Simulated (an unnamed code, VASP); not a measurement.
## HgTe in VASP and in the unnamed code

```
CELL_PARAMETERS angstrom
-0.10964 3.17952 3.17952
3.17952 -0.10964 3.17952
3.17952 3.17952 -0.10964
ATOMIC_POSITIONS crystal
Hg 0.99564 0.99564 0.99564
Te 0.25436 0.25436 0.25436
```

Change from the starting cell: shear_111 strain -5.0%.

Alike in both runs: task single point; functional PBE; k mesh 6 × 6 × 6; occupations fermi-dirac, width 0.02 eV; no spin polarisation.

|  | VASP | unnamed code |
| --- | --- | --- |
| version | VASP 6.6.1 | unnamed code |
| potentials or method | VASP PAW PBE potentials, release 64 (Hg, Te) | plane waves, PAW |
| plane-wave cutoff (eV) | 520 | 420 |
| valence electrons in the cell | 18 | 36 |

|  | VASP | unnamed code | unnamed code less VASP |
| --- | --- | --- | --- |
| pressure (GPa) | 3.6 | 3.6 | -0.07 |
| traceless stress, the component that is largest in VASP (GPa) | 0.56 | 0.56 | +0.001 |

VASP's potentials hold 18 valence electrons a cell and the unnamed code's 36, so a difference there can come from the potentials and not from the codes.

Neither program's run includes spin-orbit coupling.
